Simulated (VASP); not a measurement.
**Cr: single point with PBE+U**

The system is Cr.

```
Cr
1.0
     2.88390    0.00000    0.00000
     0.00000    2.88390    0.00000
     0.00000    0.00000    2.88390
Cr
2
Direct
  0.00000 0.00000 0.00000
  0.50000 0.50000 0.50000
```

```yaml
Program: VASP 6.6.1
Task: single point
Functional: PBE
Potentials_or_basis: VASP PAW PBE potentials, release 64 (Cr_pv)
Cutoff: 500 eV
k_mesh: 10 × 10 × 10
Occupations: gaussian, width 0.1 eV
Spin: collinear spin, zero start
Starting_moments: "[0.0, 0.0] μB"
Hubbard_terms: Cr d U = 2.3 eV
```

The pressure is -5.3 GPa and the band gap on the k mesh is zero (filled and empty bands overlap). The net moment is 0.00 μB per cell. The valence electrons inside the program's atomic spheres are Cr 10.97.

Levels at points of the mesh, in eV from the Fermi level:
Spin up:
| k point | band 8 | band 9 | band 10 | band 11 | band 12 | band 13 | band 14 | band 15 | band 16 | band 17 |
| --- | --- | --- | --- | --- | --- | --- | --- | --- | --- | --- |
| (0.00, 0.00, 0.00) | -3.75 | -3.75 | -0.98 | -0.98 | -0.98 | 1.46 | 1.46 | 2.19 | 2.19 | 2.19 |
| (0.50, 0.00, 0.00) | -3.83 | -1.35 | -1.35 | -0.49 | -0.49 | -0.49 | -0.49 | 0.53 | 0.53 | 2.68 |
| (0.50, 0.50, 0.00) | -4.21 | -2.43 | -2.43 | 0.98 | 0.98 | 1.30 | 1.30 | 1.78 | 1.78 | 2.56 |
| (0.50, 0.50, 0.50) | -2.33 | -2.33 | -2.33 | -2.33 | -2.33 | 1.84 | 1.84 | 1.84 | 1.84 | 6.91 |
Spin down:
```
           k point  band 8  band 9  band 10  band 11  band 12  band 13  band 14  band 15  band 16  band 17
(0.00, 0.00, 0.00)   -3.75   -3.75    -0.98    -0.98    -0.98     1.46     1.46     2.19     2.19     2.19
(0.50, 0.00, 0.00)   -3.83   -1.35    -1.35    -0.49    -0.49    -0.49    -0.49     0.53     0.53     2.68
(0.50, 0.50, 0.00)   -4.21   -2.43    -2.43     0.98     0.98     1.30     1.30     1.78     1.78     2.56
(0.50, 0.50, 0.50)   -2.33   -2.33    -2.33    -2.33    -2.33     1.84     1.84     1.84     1.84     6.91
```

Eigenvalues of the final occupation matrices:
| site | spin | trace | eigenvalues |
| --- | --- | --- | --- |
| site 1 d | 1 | 2.09 | 0.29 0.29 0.50 0.50 0.50 |
| site 1 d | 2 | 2.09 | 0.29 0.29 0.50 0.50 0.50 |
| site 2 d | 1 | 2.09 | 0.29 0.29 0.50 0.50 0.50 |
| site 2 d | 2 | 2.09 | 0.29 0.29 0.50 0.50 0.50 |

Run time: 40 s on 1 thread of Intel Xeon 8481C, on a shared host, peak memory 0.17 GiB.

Caveat: the cell stands under tension; an empty level that is flat over the whole mesh can mark a ghost state of the potentials, or a narrow d or f band; no moment was typed at the start, so none could form; the U is typed as a test and isn't derived for this compound.
